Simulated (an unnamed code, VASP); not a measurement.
# ZrO2 in VASP and in the unnamed code

File INCAR:

```
SYSTEM = ZrO2
ALGO     = Normal         ! electronic algorithm
EDIFF    = 1E-7           ! SCF threshold, eV
EDIFFG   = -0.001         ! ionic threshold
ENCUT    = 600            ! plane-wave cutoff, eV
GGA      = PS             ! functional
GGA_COMPAT= .FALSE.      
IBRION   = 2              ! ionic algorithm
ISIF     = 3              ! what is computed and relaxed
ISMEAR   = 0              ! smearing method
LASPH    = .TRUE.         ! aspherical terms in the spheres
LCHARG   = .FALSE.        ! write CHGCAR
LREAL    = .FALSE.        ! projectors in reciprocal space
LWAVE    = .FALSE.        ! write WAVECAR
NELM     = 120            ! most SCF steps
NELMIN   = 4            
NSW      = 80             ! ionic steps
PREC     = Accurate       ! precision mode
SIGMA    = 0.01           ! smearing width, eV
```

The input KPOINTS:

```
k-points
0
G
  8 8 8
  0 0 0
```

The input POSCAR:

```
ZrO2
1.0
    0.0000000000      2.5321252559      2.5321252559
    2.5321252559      0.0000000000      2.5321252559
    2.5321252559      2.5321252559      0.0000000000
Zr O
1 2
Direct
    0.0000000000      0.0000000000      0.0000000000
    0.2500000000      0.2500000000      0.2500000000
    0.7500000000      0.7500000000      0.7500000000
```

Input for the unnamed code:

```yaml
crystal:
  lattice:
    - [0.0, 2.5321252564, 2.5321252564]
    - [2.5321252564, 0.0, 2.5321252564]
    - [2.5321252564, 2.5321252564, 0.0]
  atoms:
    - { symbol: Zr, position: [0.0, 0.0, 0.0] }
    - { symbol: O, position: [0.25, 0.25, 0.25] }
    - { symbol: O, position: [0.75, 0.75, 0.75] }
basis:
  ecutwfc: 420
kpoints:
  mp_grid: { grid: [8, 8, 8] }
hamiltonian:
  xc: pbesol
scf:
  occupations: { method: fixed }
output:
  forces: true
  stress: true
  eigenvalues: true
relax:
  adjacent_minimum: "off"
  f_tol: 0.001
  max_steps: 60
  cell: { stress_tol: 0.01 }
```

Alike in both runs: task relaxation of cell and atoms; functional PBEsol; k mesh 8 × 8 × 8; no spin polarisation.

```csv
,VASP,unnamed code
version,VASP 6.6.1,unnamed code
potentials or method,"VASP PAW PBE potentials, release 64 (Zr_sv, O)","scalar-relativistic, plane waves, PAW"
plane-wave cutoff (eV),600,420
occupations,"gaussian, width 0.01 eV",fixed
valence electrons in the cell,24,24
```

|  | VASP | unnamed code | unnamed code less VASP |
| --- | --- | --- | --- |
| gap on the k mesh at the Fermi level, each at its own relaxed structure (eV) | 3.32 | 3.33 | +0.009 |
| relaxed volume (Å³/atom) | 10.83 | 10.82 | -0.011 |
| relaxed length of the cell vector where the two differ most in proportion (Å) | 3.582 | 3.581 | -0.0012 |

VASP's potentials were made for PBE, not for PBEsol.

Run times:

- unnamed code: 7.8 s of wall time on 1 thread of an AMD EPYC (Zen 3), started by `dft run input.yaml --threads 1 --pin off --max-ram 3072MiB --backend cpu --events-out ev --progress --plain --runs-dir out`.

Each run was timed once on a host shared with other jobs, which can slow it. The unnamed code's time covers its whole relaxation, of 3 steps. The unnamed code was a development build.
